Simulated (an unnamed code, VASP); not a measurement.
Two plane-wave programs on Y

```
CELL_PARAMETERS angstrom
0.00000 2.55199 2.55199
2.55199 0.00000 2.55199
2.55199 2.55199 0.00000
ATOMIC_POSITIONS crystal
Y 0.00000 0.00000 0.00000
```

Alike in both runs: task relaxation of cell and atoms; functional RPBE; dispersion D3(BJ); k mesh 9 × 9 × 9; occupations fermi-dirac, width 0.05 eV; no spin polarisation.

```csv
,VASP,unnamed code
version,VASP 6.6.1,unnamed code
potentials or method,"VASP PAW PBE potentials, release 64 (Y_sv)",unnamed-code PAW
plane-wave cutoff (eV),600,420
valence electrons in the cell,11,11
```

The unnamed code gave:

```
gap on the k mesh at the Fermi level, each at its own relaxed structure (eV) : none
relaxed volume (Å³/atom)                                                     : 21.89
relaxed cell length with the largest relative difference (Å)                 : 3.140
```

Problem. What did VASP give for the same quantities?

Solution. gap on the k mesh at the Fermi level, each at its own relaxed structure (eV): none; relaxed volume (Å³/atom): 21.80; relaxed cell length with the largest relative difference (Å): 3.136.

VASP's potentials were made for PBE, not for RPBE. A gap of «none» marks a metal or a gap that the smearing closes.

Noted on VASP's run: the volume moved by over 15 %. Noted on the unnamed code's run: the volume moved by over 15 %; the plane-wave basis is chosen anew once the cell has moved, so the energies of steps on either side of that aren't comparable.

Cost of the runs:

|  | VASP | unnamed code |
| --- | --- | --- |
| wall time | not given | 3.5 s |
| run on | 1 core | 2 threads |
| processor | Intel Xeon 6975P-C (Granite Rapids) | Arm Neoverse V1 |
| launch command | `mpirun -np 1 vasp_std > vasp.out` | `dft run input.yaml --threads 2 --pin off --max-ram 5632MiB --backend cpu --events-out ev --progress --plain --runs-dir out` |

Each time is that of a single run on a shared host, so it is rough. The unnamed code's time covers its whole relaxation, of 7 steps. The unnamed code was a development build.
